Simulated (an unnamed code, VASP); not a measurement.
**Al5In2Ga4BP12 in VASP and in the unnamed code**

```
CELL_PARAMETERS angstrom
-5.51038 -5.43599 0.02190
-0.02545 5.43953 5.50403
-5.54165 5.48916 -5.52821
ATOMIC_POSITIONS crystal
B 0.67056 0.33400 0.34169
Al 0.00168 0.00018 0.99083
Al 0.83338 0.16978 0.65887
Al 0.33904 0.16933 0.65159
Al 0.83269 0.66018 0.65899
Al 0.67253 0.83488 0.34046
P 0.32292 0.16241 0.89800
P 0.84612 0.17523 0.90640
P 0.67044 0.33450 0.55520
P 0.16570 0.33373 0.58029
P 0.52143 0.48400 0.27430
P 0.96692 0.48442 0.25967
P 0.31732 0.65907 0.92055
P 0.84710 0.67046 0.90669
P 0.66650 0.83279 0.58861
P 0.16512 0.83305 0.58078
P 0.52085 0.03580 0.27457
P 0.00019 0.00109 0.24289
Ga 0.16593 0.33279 0.33298
Ga 0.99112 0.49449 0.00738
Ga 0.32956 0.66494 0.66906
Ga 0.16555 0.83468 0.33354
In 0.50414 0.00759 0.00978
In 0.50543 0.49662 0.00947
```

Alike in both runs: task relaxation of cell and atoms; functional PBE; k mesh 3 × 3 × 2; occupations gaussian, width 0.1 eV; no spin polarisation.

|  | VASP | unnamed code |
| --- | --- | --- |
| version | VASP 6.6.1 | unnamed code |
| potentials or method | VASP PAW PBE potentials, release 64 (B, Al, P, Ga_d, In_d) | scalar-relativistic, plane waves, PAW |
| plane-wave cutoff (eV) | 600 | 420 |
| valence electrons in the cell | 156 | 156 |

VASP gave:

| Property | Result |
| --- | --- |
| gap on the k mesh at the Fermi level, each at its own relaxed structure (eV) | 1.03 |
| relaxed volume (Å³/atom) | 20.83 |
| relaxed length of the cell vector where the two differ most in proportion (Å) | 9.542 |

Problem. Which values does the unnamed code return?

Solution. gap on the k mesh at the Fermi level, each at its own relaxed structure (eV): 1.03; relaxed volume (Å³/atom): 20.85; relaxed length of the cell vector where the two differ most in proportion (Å): 9.545.

Cost of the runs:

- unnamed code: 137 s of wall time on 4 threads of an Arm Neoverse N1, started by `dft run input.yaml --threads 4 --pin off --max-ram 9216MiB --backend cpu --events-out ev --progress --plain --runs-dir out`.

Each run was timed once on a shared host, so it is rough. The unnamed code's time covers its whole relaxation, of 4 steps. The unnamed code was a development build. These times show the scale of the cost.
